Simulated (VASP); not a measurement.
# N (Fd-3m) in VASP: vibrations by perturbation theory with PBE

Aim: the vibrations by perturbation theory of N with PBE.

Everything below comes from runs of VASP 6.6.1. Logs are shortened: lines on timing, memory, paths and dates and some standing lists are left out, and cuts for length are marked.

## 1. The cell of the first run

It takes space group Fd-3m (No. 227, cubic). Conventional cell: a = 4.187 Å, b = 4.187 Å, c = 4.187 Å, α = 90.00°, β = 90.00°, γ = 90.00°. Within 2.4 Å of N (site symmetry -43m) lie 4 N at 1.81 Å.

## 2. Vibrations by perturbation theory, PBE

INCAR

```
ALGO = Normal
EDIFF = 1E-8
ENCUT = 600
GGA = PE
GGA_COMPAT = F
IBRION = 8
ISIF = 2
ISMEAR = -1
LASPH = T
LCHARG = F
LREAL = F
LWAVE = F
NBANDS = 12
NELM = 120
NSW = 1
PREC = Accurate
SIGMA = 0.1
```

KPOINTS

```
k-points
0
Gamma
  4 4 4
```

POSCAR

```
N
1.0
    0.0000000000      2.0936400000      2.0936400000
    2.0936400000      0.0000000000      2.0936400000
    2.0936400000      2.0936400000      0.0000000000
N
2
Direct
    0.0000000000      0.0000000000      0.0000000000
    0.2500000000      0.2500000000      0.2500000000
```

Potentials or basis: VASP PAW PBE potentials, release 64 (N).

Run with:

```console
$ cat potpaw_PBE.64/N/POTCAR > POTCAR
$ mpirun -np 1 vasp_std > vasp.out
```

OUTCAR:

```text
EDIFF = 1E-8
   ENCUT = 600
   GGA = PE
   IBRION = 8
   ISIF = 2
   ISMEAR = -1
   LASPH = T
   LREAL = F
   NELM = 120
   NSW = 1
   PREC = Accurate

 ion  position               nearest neighbor table
   1  0.000  0.000  0.000-
   2  0.250  0.250  0.250-

  LATTYP: Found a face centered cubic cell.
 ALAT       =     4.1872800000

  Lattice vectors:

 A1 = (   0.0000000000,   2.0936400000,   2.0936400000)
 A2 = (   2.0936400000,   0.0000000000,   2.0936400000)
 A3 = (   2.0936400000,   2.0936400000,   0.0000000000)

Analysis of symmetry for initial positions (statically):
=====================================================================
 Subroutine PRICEL returns:
 Original cell was already a primitive cell.

 Routine SETGRP: Setting up the symmetry group for a
 face centered cubic supercell.

 Subroutine GETGRP returns: Found 48 space group operations
 (whereof 24 operations were pure point group operations)
 out of a pool of 48 trial point group operations.

The static configuration has the point symmetry T_d .
 The point group associated with its full space group is O_h .

Analysis of symmetry for dynamics (positions and initial velocities):
=====================================================================
 Subroutine PRICEL returns:
 Original cell was already a primitive cell.

 Routine SETGRP: Setting up the symmetry group for a
 face centered cubic supercell.

 Subroutine GETGRP returns: Found 48 space group operations
 (whereof 24 operations were pure point group operations)
 out of a pool of 48 trial point group operations.

The dynamic configuration has the point symmetry T_d .
 The point group associated with its full space group is O_h .

 Subroutine INISYM returns: Found 48 space group operations
 (whereof 24 operations are pure point group operations),
 and found     1 'primitive' translations

[... 260 lines left out ...]
  in kB      -47.4089745    -47.4089745    -47.4089745      0.0000000      0.0000000      0.0000000
  external PRESSURE =     -47.4089745 kB  Pullay stress =       0.0000000 kB

 VOLUME and BASIS-vectors are now :
 -----------------------------------------------------------------------------
  energy-cutoff  :      600.00
  volume of cell :       18.35
      direct lattice vectors                 reciprocal lattice vectors
     0.000000000  2.093640000  2.093640000    -0.238818517  0.238818517  0.238818517
     2.093640000  0.000000000  2.093640000     0.238818517 -0.238818517  0.238818517
     2.093640000  2.093640000  0.000000000     0.238818517  0.238818517 -0.238818517

 POSITION                                       TOTAL-FORCE (eV/Angst)
 -----------------------------------------------------------------------------------
      0.00000      0.00000      0.00000         0.000000      0.000000      0.000000
      1.04682      1.04682      1.04682        -0.000000     -0.000000     -0.000000
 -----------------------------------------------------------------------------------
    total drift:                               -0.000000      0.000000      0.000000

  FREE ENERGIE OF THE ION-ELECTRON SYSTEM (eV)
  ---------------------------------------------------
  free  energy   TOTEN  =       -10.6200916344 eV

  energy  without entropy=      -10.5972487662  energy(sigma->0) =      -10.60867020

[... ionic steps 2 to 3 ...]

--------------------------------------- Ionic step        4  -------------------------------------------

 Free energy of the ion-electron system (eV)
  ---------------------------------------------------
  ---------------------------------------------------
  free energy    TOTEN  =        -0.20276937 eV

  energy without entropy =       -0.20276937

------------------------ aborting loop because EDIFF is reached ----------------------------------------

 INTERNAL STRAIN TENSOR  FOR ION    1  DIRECTION 1   (eV/Angst):
 -----------------------------------------------------------------------------
     0.07963  0.00000  0.00000
     0.00000 -0.03696 -9.89431
     0.00000 -9.89431 -0.03696

 INTERNAL STRAIN TENSOR FOR ION    2 for displacements in x,y,z  (eV/Angst):
          X           Y           Z          XY          YZ          ZX
  --------------------------------------------------------------------------------
  x    -0.00000     0.00000     0.00000     0.00000     9.89431     0.00000
  y     0.00000     0.00000     0.00000     0.00000     0.00000     9.89431
  z     0.00000     0.00000    -0.00000     9.89431     0.00000     0.00000

 SECOND DERIVATIVES (NOT SYMMETRIZED)
 ------------------------------------
               1X          1Y          1Z          2X          2Y          2Z
  1X     2.222603   -0.000000   -0.000000   -2.222603    0.000000    0.000000
  1Y    -0.000000    2.222603   -0.000000    0.000000   -2.222603    0.000000
  1Z    -0.000000   -0.000000    2.222603    0.000000    0.000000   -2.222603
  2X    -2.222603    0.000000    0.000000    2.222603   -0.000000   -0.000000
  2Y     0.000000   -2.222603    0.000000   -0.000000    2.222603   -0.000000
  2Z     0.000000    0.000000   -2.222603   -0.000000   -0.000000    2.222603

 Eigenvectors and eigenvalues of the dynamical matrix
 ----------------------------------------------------

   1 f  =    0.000000 THz     0.000000 2PiTHz    0.000000 cm-1     0.000000 meV
             X         Y         Z           dx          dy          dz
      0.000000  0.000000  0.000000    -0.000000   -0.000000    0.707107
      1.046820  1.046820  1.046820     0.000000    0.000000    0.707107

   2 f/i=    0.000000 THz     0.000001 2PiTHz    0.000003 cm-1     0.000000 meV
             X         Y         Z           dx          dy          dz
      0.000000  0.000000  0.000000     0.678584   -0.198807    0.000000
      1.046820  1.046820  1.046820     0.678584   -0.198807    0.000000
[... 16 lines left out ...]
   6 f/i=    8.808808 THz    55.347372 2PiTHz  293.830202 cm-1    36.430286 meV
             X         Y         Z           dx          dy          dz
      0.000000  0.000000  0.000000     0.171499   -0.685994    0.000000
      1.046820  1.046820  1.046820    -0.171499    0.685994    0.000000

--------------------------------------------------------------------------------------------------------

 ELASTIC MODULI CONTR FROM IONIC RELAXATION (kBar)
 Direction    XX          YY          ZZ          XY          YZ          ZX
 --------------------------------------------------------------------------------
 XX           0.0000      0.0000      0.0000      0.0000      0.0000      0.0000
 YY           0.0000      0.0000      0.0000      0.0000      0.0000      0.0000
 ZZ           0.0000      0.0000      0.0000      0.0000      0.0000      0.0000
 XY           0.0000      0.0000      0.0000      0.0000      0.0000      0.0000
 YZ           0.0000      0.0000      0.0000      0.0000      0.0000      0.0000
 ZX           0.0000      0.0000      0.0000      0.0000      0.0000      0.0000
 --------------------------------------------------------------------------------
```

Wall time 16 s (1 thread of Intel Xeon (Emerald Rapids), shared host); peak memory 0.14 GiB.

Results:

- Highest phonon frequency at Γ: 0 cm⁻¹
- Most unstable mode: 294i cm⁻¹

Phonon frequencies in cm⁻¹ (negative: imaginary):
| q point | frequencies |
| --- | --- |
| (0.000, 0.000, 0.000) | -294 -294 -294 0 0 0 |

Caveat: the k points lie up to 0.65 Å⁻¹ apart; the cell stands under pressure or tension, which shifts response properties; some modes are imaginary.
